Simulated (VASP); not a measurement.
**ZnO: single point with PBE**

ZnO:

```
Zn O
1.0
     6.55983    0.00000    0.00000
    -3.27991    5.68098    0.00000
     0.00000    0.00000   10.58810
Zn O
16 16
Cartesian
  1.6400 0.9468 2.6503
  0.0000 1.8937 0.0032
  1.6400 0.9468 7.9443
  0.0000 1.8937 5.2973
  0.0000 3.7873 2.6503
  -1.6400 4.7341 0.0032
  0.0000 3.7873 7.9443
  -1.6400 4.7341 5.2973
  4.9199 0.9468 2.6503
  3.2799 1.8937 0.0032
  4.9199 0.9468 7.9443
  3.2799 1.8937 5.2973
  3.2799 3.7873 2.6503
  1.6400 4.7341 0.0032
  3.2799 3.7873 7.9443
  1.6400 4.7341 5.2973
  1.6400 0.9468 4.6572
  0.0000 1.8937 2.0101
  1.6400 0.9468 9.9512
  0.0000 1.8937 7.3042
  0.0000 3.7873 4.6572
  -1.6400 4.7341 2.0101
  0.0000 3.7873 9.9512
  -1.6400 4.7341 7.3042
  4.9199 0.9468 4.6572
  3.2799 1.8937 2.0101
  4.9199 0.9468 9.9512
  3.2799 1.8937 7.3042
  3.2799 3.7873 4.6572
  1.6400 4.7341 2.0101
  3.2799 3.7873 9.9512
  1.6400 4.7341 7.3042
```

```yaml
Program: VASP 6.6.1
Task: single point
Functional: PBE
Potentials_or_basis: VASP PAW PBE potentials, release 64 (Zn, O)
Cutoff: 600 eV
k_mesh: 1 × 1 × 1
Occupations: gaussian, width 0.01 eV
Spin: no spin polarisation
Dipole_correction: no
Further_INCAR_settings: LREAL = Auto; ALGO = Normal; EDIFF = 1e-06; NBANDS = 166
```

```
Pressure               : 2.0 GPa
Largest force          : 0.133 eV/Å
Band gap on the k mesh : 0.61 eV
```

Forces in eV/Å, atoms in the order of the input:
```
Zn   0.000  0.000  0.133
Zn   0.000  0.000  0.133
Zn   0.000  0.000  0.133
Zn   0.000  0.000  0.133
Zn   0.000  0.000  0.133
Zn   0.000  0.000  0.133
Zn   0.000  0.000  0.133
Zn   0.000  0.000  0.133
Zn   0.000  0.000  0.133
Zn   0.000  0.000  0.133
Zn   0.000  0.000  0.133
Zn   0.000  0.000  0.133
Zn   0.000  0.000  0.133
Zn   0.000  0.000  0.133
Zn   0.000  0.000  0.133
Zn   0.000  0.000  0.133
O    0.000  0.000 -0.133
O    0.000  0.000 -0.133
O    0.000  0.000 -0.133
O    0.000  0.000 -0.133
O    0.000  0.000 -0.133
O    0.000  0.000 -0.133
O    0.000  0.000 -0.133
O    0.000  0.000 -0.133
O    0.000  0.000 -0.133
O    0.000  0.000 -0.133
O    0.000  0.000 -0.133
O    0.000  0.000 -0.133
O    0.000  0.000 -0.133
O    0.000  0.000 -0.133
O    0.000  0.000 -0.133
O    0.000  0.000 -0.133
```

Stress tensor (GPa, compression positive):
```
 3.98  0.00  0.00
 0.00  3.98  0.00
 0.00  0.00 -2.01
```

Levels at points of the mesh, in eV from the valence-band top:
| k point | band 142 | band 143 | band 144 | band 145 | band 146 | band 147 |
| --- | --- | --- | --- | --- | --- | --- |
| (0.00, 0.00, 0.00) | -0.11 | 0.00 | 0.00 | 0.61 | 3.28 | 3.28 |

Wall time 2.9 min on 1 thread of Intel Xeon 8481C, on a shared host, peak memory 0.54 GiB.

Caveat: the k points lie up to 1.11 Å⁻¹ apart, too coarse for converged energies, forces and pressures; semilocal functionals underestimate gaps, and a narrow one can read as zero. A k mesh can miss the band edges.
